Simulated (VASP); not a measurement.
Fe3Ge: single point with r2SCAN

Fe3Ge:

```
CELL_PARAMETERS angstrom
4.06669 0.00000 0.00000
2.03335 3.52186 0.00000
2.03335 1.17395 3.32044
ATOMIC_POSITIONS crystal
Fe 0.50000 0.50000 0.50000
Fe 0.25000 0.25000 0.25000
Fe 0.75000 0.75000 0.75000
Ge 0.00000 0.00000 0.00000
```

| Quantity | Value |
| --- | --- |
| Program | VASP 6.6.1 |
| Task | single point |
| Functional | r2SCAN |
| Potentials or basis | VASP PAW PBE potentials, release 64 (Fe, Ge_d) |
| Cutoff | 660 eV |
| k mesh | 6 × 6 × 6 |
| Occupations | fermi-dirac, width 0.1 eV |
| Spin | collinear spin, ferromagnetic start |
| Starting moments | [4.5, 4.5, 4.5, 0.0] μB |
| Dipole correction | no |
| Further INCAR settings | ALGO = Normal; EDIFF = 1e-06; NBANDS = 31 |

```json
{
  "Pressure": "0.6 GPa",
  "Net moment": "7.24 μB per cell",
  "Site moments": "Fe +2.67, +2.40 (each value once); Ge -0.09 μB",
  "Valence electrons inside the program's atomic spheres": "Fe 7.23, 7.30 (each value once); Ge 12.51"
}
```

Levels at points of the mesh, in eV from the Fermi level:
Spin up:
```
           k point  band 19  band 20  band 21  band 22  band 23  band 24  band 25  band 26
(0.00, 0.00, 0.00)    -1.82    -1.75    -1.75     2.27     3.43     3.43     3.43     5.56
(0.50, 0.00, 0.00)    -2.21    -1.78    -1.78    -1.34     2.76     2.76     3.00     4.36
(0.50, 0.50, 0.00)    -2.08    -1.99    -1.79    -1.38    -1.38    -1.18     2.73     4.41
```
Spin down:
```csv
k point,band 13,band 14,band 15,band 16,band 17,band 18
"(0.00, 0.00, 0.00)",-1.49,-1.49,1.11,1.11,1.11,2.10
"(0.50, 0.00, 0.00)",-1.28,-1.28,-0.44,0.05,0.05,1.54
"(0.50, 0.50, 0.00)",-1.36,-0.94,-0.16,-0.16,0.98,0.98
```

It took 8.9 min on 1 thread of Intel Xeon 8259CL (shared host), peak memory 0.29 GiB.

Caveat: the PAW data sets were made with another functional, which shifts forces and pressure a little.
